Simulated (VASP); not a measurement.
Input of a VASP 6.6.1 run:

The input POSCAR:

```
MgO
1.0
    2.5714942600     -0.0518548678     -0.0518548678
   -0.0518548678      2.5714942600     -0.0518548678
   -0.0518548678     -0.0518548678      2.5714942600
Mg O
1 1
Direct
    0.0000000000      0.0000000000      0.0000000000
    0.5000000000      0.5000000000      0.5000000000
```

The input INCAR.step1:

```
PREC = Accurate
ENCUT = 920
ISMEAR = 0
SIGMA = 0.01
LREAL = F
LASPH = T
NELM = 120
NBANDS = 15
GGA = PE
ALGO = Normal
EDIFF = 1E-5
LWAVE = T
LCHARG = F
GGA_COMPAT = F
```

Contents of INCAR.step2:

```
PREC = Accurate
ENCUT = 920
EDIFF = 1E-6
ISMEAR = 0
SIGMA = 0.01
LREAL = F
LASPH = T
NELM = 120
ALGO = Normal
ISIF = 2
LWAVE = F
LCHARG = F
METAGGA = R2SCAN
LMIXTAU = T
NBANDS = 15
ISTART = 1
GGA_COMPAT = F
```

Contents of KPOINTS:

```
regular mesh
0
Gamma
  10 10 10
```

Potentials or basis: VASP PAW PBE potentials, release 64 (Mg_sv, O).

Run with:

```console
$ cat potpaw_PBE.64/Mg_sv/POTCAR potpaw_PBE.64/O/POTCAR > POTCAR
$ cp INCAR.step1 INCAR
$ mpirun -np 1 vasp_std > vasp.out
$ cp INCAR.step2 INCAR
$ mpirun -np 1 vasp_std > vasp.out
```

Problem. What does it give for the pressure?

Solution. 12.1 GPa.

Problem. What does it give for the band gap on the k mesh?

Solution. 4.17 eV (least direct gap 5.15 eV).

Stress tensor (GPa, compression positive):
```
12.10 -1.44 -1.44
-1.44 12.10 -1.44
-1.44 -1.44 12.10
```

Caveat: the cell differs from its parent crystal (strain along [111] -5.9%); the cell stands under pressure; the structure was generated, so it needn't be the stable form of MgO; the PAW data sets were made with another functional, which shifts forces and pressure a little. A k mesh can miss the band edges.

Time and hardware: the r2SCAN single point behind this (2 atoms in its input) took 3.8 min of wall time on one MPI rank of AMD EPYC 7R13 (Zen 3). The host was shared, so the time is rough.
